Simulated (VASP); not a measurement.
# Re (P6_3/mmc) in VASP: a series of runs

The runs below take Re through single point, with PBE.

All numbers are computed with VASP 6.6.1; they aren't measurements. Logs are shortened: lines on timing, memory, paths and dates and some standing lists are left out, and cuts for length are marked.

**1. The cell of the first run**

Symmetry: P6_3/mmc, No. 194, hexagonal system. The conventional cell has a = 2.775 Å, b = 2.775 Å, c = 4.484 Å, α = 90.00°, β = 90.00°, γ = 120.00°. Re (site symmetry -6m2) has 12 Re at 2.76 to 2.77 Å within 3.6 Å.

**2. Single point, PBE**

Input file INCAR:

```
PREC = Accurate
ENCUT = 520
EDIFF = 1E-6
ISMEAR = 0
SIGMA = 0.1
LREAL = False
LASPH = True
NELM = 60
ALGO = Normal
ISIF = 2
LWAVE = False
LCHARG = True
GGA = PE
LELF = True
LVHAR = True
NBANDS = 14
```

Input file KPOINTS:

```
Automatic mesh
0
Gamma
  18 18 10
```

Input file POSCAR:

```
Re
1.0
    2.7748378599      0.0000000000      0.0000000000
   -1.3874189300      2.4030800781      0.0000000000
    0.0000000000      0.0000000000      4.4840788398
Re
2
Direct
    0.3333333333      0.6666666667      0.2500000000
    0.6666666667      0.3333333333      0.7500000000
```

Potentials or basis: VASP PAW PBE potentials, release 64 (Re).

On the command line:

```bash
$ cat potpaw_PBE.64/Re/POTCAR > POTCAR
$ mpirun -np 1 vasp_std > vasp.out
```

OUTCAR:

```text
PREC = Accurate
   ENCUT = 520
   EDIFF = 1E-6
   ISMEAR = 0
   LREAL = False
   LASPH = True
   NELM = 60
   ISIF = 2
   GGA = PE

 ion  position               nearest neighbor table
   1  0.333  0.667  0.250-   2 2.76   2 2.76   2 2.76   2 2.76   2 2.76   2 2.76
   2  0.667  0.333  0.750-   1 2.76   1 2.76   1 2.76   1 2.76   1 2.76   1 2.76

  LATTYP: Found a hexagonal cell.
 ALAT       =     2.7748378599
 C/A-ratio  =     1.6159786864

  Lattice vectors:

 A1 = (   2.7748378599,   0.0000000000,   0.0000000000)
 A2 = (  -1.3874189300,   2.4030800781,   0.0000000000)
 A3 = (   0.0000000000,   0.0000000000,   4.4840788398)

Analysis of symmetry for initial positions (statically):
=====================================================================
 Subroutine PRICEL returns:
 Original cell was already a primitive cell.

 Routine SETGRP: Setting up the symmetry group for a
 hexagonal supercell.

 Subroutine GETGRP returns: Found 24 space group operations
 (whereof 12 operations were pure point group operations)
 out of a pool of 24 trial point group operations.

The static configuration has the point symmetry D_3d.
 The point group associated with its full space group is D_6h.

Analysis of symmetry for dynamics (positions and initial velocities):
=====================================================================
 Subroutine PRICEL returns:
 Original cell was already a primitive cell.

 Routine SETGRP: Setting up the symmetry group for a
 hexagonal supercell.

 Subroutine GETGRP returns: Found 24 space group operations
 (whereof 12 operations were pure point group operations)
 out of a pool of 24 trial point group operations.

The dynamic configuration has the point symmetry D_3d.
 The point group associated with its full space group is D_6h.

 Subroutine INISYM returns: Found 24 space group operations
 (whereof 12 operations are pure point group operations),
 and found     1 'primitive' translations

----------------------------------------------------------------------------------------

                                     Primitive cell

  volume of cell :      29.9005

  direct lattice vectors                    reciprocal lattice vectors
     2.774837860  0.000000000  0.000000000     0.360381417  0.208066308  0.000000000
    -1.387418930  2.403080078  0.000000000     0.000000000  0.416132616  0.000000000
     0.000000000  0.000000000  4.484078840     0.000000000  0.000000000  0.223011244

  length of vectors
     2.774837860  2.774837860  4.484078840     0.416132616  0.416132616  0.223011244

  position of ions in fractional coordinates (direct lattice)
     0.333333333  0.666666667  0.250000000
     0.666666667  0.333333333  0.750000000

  ion indices of the primitive-cell ions
   primitive index   ion index
                 1           1
                 2           2

----------------------------------------------------------------------------------------

 KPOINTS: Automatic mesh

Automatic generation of k-mesh.
 Grid dimensions read from file:
 generate k-points for:   18   18   10

 Generating k-lattice:

  Cartesian coordinates                     Fractional coordinates (reciprocal lattice)
     0.020021190  0.011559239  0.000000000     0.055555556  0.000000000  0.000000000
     0.000000000  0.023118479  0.000000000     0.000000000  0.055555556  0.000000000
     0.000000000  0.000000000  0.022301124     0.000000000  0.000000000  0.100000000

  Length of vectors
     0.023118479  0.023118479  0.022301124

  Shift w.r.t. Gamma in fractional coordinates (k-lattice)
     0.000000000  0.000000000  0.000000000

 Subroutine IBZKPT returns following result:
 ===========================================

 Found    222 irreducible k-points:

 Following reciprocal coordinates:
            Coordinates               Weight
  0.000000  0.000000  0.000000      1.000000
  0.055556 -0.000000  0.000000      6.000000
  0.111111 -0.000000  0.000000      6.000000
  0.166667 -0.000000  0.000000      6.000000
  0.222222  0.000000  0.000000      6.000000
  0.277778 -0.000000  0.000000      6.000000
[... 16 lines left out ...]
  0.333333  0.111111  0.000000     12.000000
  0.388889  0.111111  0.000000     12.000000
 [... further k-points ...]
   k-points           NKPTS =    222   k-points in BZ     NKDIM =    222   number of bands    NBANDS=     14
   number of dos      NEDOS =    301   number of ions     NIONS =      2
   total plane-waves  NPLWV =  20736
   dimension x,y,z NGX =    24 NGY =   24 NGZ =   36
   dimension x,y,z NGXF=    48 NGYF=   48 NGZF=   72
   ions per type =               2
   NGX,Y,Z   is equivalent  to a cutoff of  14.38, 14.38, 13.35 a.u.
   NGXF,Y,Z  is equivalent  to a cutoff of  28.76, 28.76, 26.69 a.u.
 SYSTEM =  unknown system
   PREC   = accura    normal or accurate (medium, high low for compatibility)
   ISTART =      0    job   : 0-new  1-cont  2-samecut
   ICHARG =      2    charge: 1-file 2-atom 10-const
   ISPIN  =      1    spin polarized calculation?
   LNONCOLLINEAR =      F non collinear calculations
   LSORBIT =      F    spin-orbit coupling
   LASPH  =      T    aspherical Exc in radial PAW
   ENCUT  =  520.0 eV  38.22 Ry    6.18 a.u.   5.16  5.16  8.34*2*pi/ulx,y,z
   NELM   =     60;   NELMIN=  2; NELMDL= -5     # of ELM steps
   EDIFF  = 0.1E-05   stopping-criterion for ELM
   LREAL  =      F    real-space projection
   EDIFFG = 0.1E-04   stopping-criterion for IOM
   NSW    =      0    number of steps for IOM
   IBRION =     -1    ionic relax: 0-MD 1-quasi-New 2-CG
   NFREE  =      0    steps in history (QN), initial steepest desc. (CG)
   ISIF   =      2    stress and relaxation
   ISYM   =      2    0-nonsym 1-usesym 2-fastsym
   POTIM  = 0.5000    time-step for ionic-motion
   TEBEG  =    0.0;   TEEND  =   0.0 temperature during run
   PSTRESS=    0.0 pullay stress
   NELECT =      14.0000    total number of electrons
   NUPDOWN=      -1.0000    fix difference up-down
   EMIN   =  10.00;   EMAX   =-10.00  energy-range for DOS
   EFERMI =   0.00;   METHOD = LEGACY
   ISMEAR =     0;   SIGMA  =   0.10  broadening in eV -4-tet -1-fermi 0-gaus
   EFERMI_NEDOS =   21; number of points for ismear=-14 and -15
   IALGO  =     38    algorithm
   IMIX   =      4    mixing-type and parameters
     AMIX     =   0.40;   BMIX     =  1.00
     AMIX_MAG =   1.60;   BMIX_MAG =  1.00
  volume/ion in A,a.u.               =      14.95       100.89
  Fermi-wavevector in a.u.,A,eV,Ry     =   1.271231  2.402278 21.987400  1.616028
  Thomas-Fermi vector in A             =   2.404175
   LORBIT       =      0    0 simple, 1 ext, 2 COOP (PROOUT), +10 PAW based schemes
   GGA     = PE    functional components
   LHFCALC =     F    Hartree Fock is set to
   AEXX    =    0.0000 exact exchange contribution
   IVDW    =     0    specifies the selected vdW correction
   LEPSILON=     F    determine dielectric tensor
   LRPA    =     F    only Hartree local field effects (RPA)
 non-spin polarized calculation
 Gauss-broadening in eV      SIGMA  =   0.10
  energy-cutoff  :      520.00
  volume of cell :       29.90
 maximum number of plane-waves:       817
 NGX is ok and might be reduce to    24

 number of electron      14.0000000 magnetization

 Free energy of the ion-electron system (eV)
  ---------------------------------------------------
  ext. energy  EPLUGINS =         0.00000000
  ---------------------------------------------------
  free energy    TOTEN  =       -24.85450804 eV

  energy without entropy =      -24.84611965  energy(sigma->0) =      -24.85031385

 E-fermi :   7.6742     XC(G=0): -13.6429

 val. band max:        7.6689049442   @ k =   0.1667   0.0556   0.1000
 cond. band min:       7.6813898898   @ k =   0.3333   0.1667   0.4000
 fundamental gap:      0.0124849456
 Fermi energy:         7.6742243401

 k-point     1 :       0.0000    0.0000    0.0000
  band No.  band energies     occupation
      1      -2.0667      2.00000
      2       1.1820      2.00000
      3       6.1415      2.00000
      4       6.1528      2.00000
      5       6.1528      2.00000
      6       6.9658      2.00000
      7       6.9658      2.00000
      8       7.8811      0.00343
      9       7.8811      0.00343
     10       8.2674      0.00000
     11      10.9789      0.00000
     12      10.9789      0.00000
     13      17.4863      0.00000
     14      21.8197      0.00000

 k-point     2 :       0.0556   -0.0000    0.0000
  band No.  band energies     occupation
      1      -1.9421      2.00000
      2       1.2997      2.00000
      3       5.7908      2.00000
      4       6.2663      2.00000
      5       6.4619      2.00000
      6       6.8761      2.00000
      7       7.0730      2.00000
      8       7.6191      1.56431
      9       7.7845      0.11900
     10       7.9637      0.00004
     11      11.0440      0.00000
     12      11.5522      0.00000
     13      17.4792      0.00000
     14      22.0964      0.00000

 k-point     3 :       0.1111   -0.0000    0.0000
  band No.  band energies     occupation
      1      -1.5786      2.00000
      2       1.6307      2.00000
      3       5.3741      2.00000
      4       6.5799      2.00000
      5       6.6031      2.00000
      6       6.7140      2.00000
      7       6.8610      2.00000
      8       7.3903      1.99994
      9       7.5303      1.95819
     10       7.7360      0.38193
     11      11.2066      0.00000
     12      12.7200      0.00000
     13      17.4320      0.00000
     14      22.8572      0.00000
[... 324 lines left out ...]
 k-point    23 :       0.3333    0.1111    0.0000
  band No.  band energies     occupation
      1       1.9755      2.00000
      2       2.5129      2.00000
      3       2.9350      2.00000
      4       5.0178      2.00000
      5       5.6833      2.00000
      6       6.5576      2.00000
      7       6.7398      2.00000
      8       9.9071      0.00000
      9      10.9349      0.00000
     10      11.6545      0.00000
     11      12.2210      0.00000
     12      17.0572      0.00000
     13      17.6436      0.00000
     14      19.6457      0.00000

 k-point    24 :       0.3889    0.1111    0.0000
  band No.  band energies     occupation
      1       2.2028      2.00000
      2       2.3466      2.00000
      3       2.6741      2.00000
      4       5.4220      2.00000
      5       5.6571      2.00000
      6       6.3324      2.00000
      7       7.0688      2.00000
      8      10.8163      0.00000
      9      11.4031      0.00000
     10      11.6732      0.00000
     11      13.1951      0.00000
     12      15.9279      0.00000
     13      17.6952      0.00000
     14      18.8031      0.00000

 [... further k-points ...]

------------------------ aborting loop because EDIFF is reached ----------------------------------------

  FORCE on cell =-STRESS in cart. coord.  units (eV):
  Direction    XX          YY          ZZ          XY          YZ          ZX
  --------------------------------------------------------------------------------------
  -------------------------------------------------------------------------------------
  Total       -0.0906264     -0.0906264     -0.1192655      0.0000000      0.0000000     -0.0000000
  in kB       -4.8560860     -4.8560860     -6.3906665      0.0000000      0.0000000     -0.0000000
  external PRESSURE =      -5.3676128 kB  Pullay stress =       0.0000000 kB

 VOLUME and BASIS-vectors are now :
 -----------------------------------------------------------------------------
  energy-cutoff  :      520.00
  volume of cell :       29.90
      direct lattice vectors                 reciprocal lattice vectors
     2.774837860  0.000000000  0.000000000     0.360381417  0.208066308  0.000000000
    -1.387418930  2.403080078  0.000000000     0.000000000  0.416132616  0.000000000
     0.000000000  0.000000000  4.484078840     0.000000000  0.000000000  0.223011244

 POSITION                                       TOTAL-FORCE (eV/Angst)
 -----------------------------------------------------------------------------------
     -0.00000      1.60205      1.12102        -0.000000      0.000000      0.000000
      1.38742      0.80103      3.36306         0.000000     -0.000000      0.000000
 -----------------------------------------------------------------------------------
    total drift:                               -0.000000      0.000000     -0.000000

  FREE ENERGIE OF THE ION-ELECTRON SYSTEM (eV)
  ---------------------------------------------------
  free  energy   TOTEN  =       -24.8545080446 eV

  energy  without entropy=      -24.8461196454  energy(sigma->0) =      -24.85031385
```

Run time: 34 s. Hardware: 1 thread of Intel Xeon 6975P-C (Granite Rapids), shared host; peak memory 0.21 GiB.

Results:

- Free energy: -24.8545 eV
- Pressure: -0.5 GPa
- Band gap on the k mesh: zero (bands 7 and 8 overlap by 3.08 eV)

Levels at points of the mesh, in eV from the Fermi level:
```
           k point  band 4  band 5  band 6  band 7  band 8  band 9  band 10  band 11
(0.00, 0.00, 0.00)   -1.52   -1.52   -0.71   -0.71    0.21    0.21     0.59     3.30
(0.50, 0.00, 0.00)   -1.87   -1.71   -1.34   -0.58    3.89    4.27     4.41     5.93
(0.00, 0.00, 0.50)   -2.32   -1.65   -1.65   -1.65   -1.65    2.50     2.50     2.50
(0.50, 0.00, 0.50)   -3.99    0.41    0.41    0.91    0.91    4.19     4.19     4.68
```

Caveat: spin-orbit coupling is left out, which moves the levels of the heavy elements.

**3. Single point, PBE (15.40 Å³/atom)**

This run uses another cell than the first one, of 15.40 Å³/atom.

Input file INCAR:

```
SYSTEM = Re
  ALGO = Fast
  EDIFF = 1E-6
  ENCUT = 520
  GGA = PE
  ISIF = 2
  ISMEAR = 0
  LASPH = .TRUE.
  LCHARG = .FALSE.
  LREAL = .FALSE.
  LWAVE = .FALSE.
  NBANDS = 14
  NELM = 60
  PREC = Accurate
  SIGMA = 0.1
```

Input file KPOINTS:

```
k-points
0
G
  18 18 10
  0 0 0
```

Input file POSCAR:

```
Re
1.0
    2.8023132889      0.0000000000      0.0000000000
   -1.4011566445      2.4268744976      0.0000000000
    0.0000000000      0.0000000000      4.5284785476
Re
2
Direct
    0.3333333333      0.6666666667      0.2500000000
    0.6666666667      0.3333333333      0.7500000000
```

Potentials or basis: VASP PAW PBE potentials, release 64 (Re).

On the command line:

```bash
$ cat potpaw_PBE.64/Re/POTCAR > POTCAR
$ mpirun -np 1 vasp_std > vasp.out
```

Wall time 36 s (1 thread of Intel Xeon 6975P-C (Granite Rapids), shared host); peak memory 0.22 GiB.

It converged, with:

| Quantity | Value |
| --- | --- |
| Free energy | -24.8229 eV |
| Pressure | -10.7 GPa |
| Band gap on the k mesh | zero (bands 7 and 8 overlap by 2.92 eV) |

Stress tensor (GPa, compression positive):
```
-10.62   0.00   0.00
  0.00 -10.62   0.00
  0.00   0.00 -10.88
```

Levels at points of the mesh, in eV from the Fermi level:
```tsv
k point	band 5	band 6	band 7	band 8	band 9	band 10
(0.00, 0.00, 0.00)	-1.45	-0.67	-0.67	0.20	0.20	0.54
(0.50, 0.00, 0.00)	-1.69	-1.29	-0.57	3.71	4.08	4.21
(0.00, 0.00, 0.50)	-1.57	-1.57	-1.57	-1.57	2.39	2.39
(0.50, 0.00, 0.50)	0.40	0.40	0.85	0.85	4.00	4.00
```

Caveat: the cell stands under tension; spin-orbit coupling is left out, which moves the levels of the heavy elements.

(Continued in part 2 of 2.)
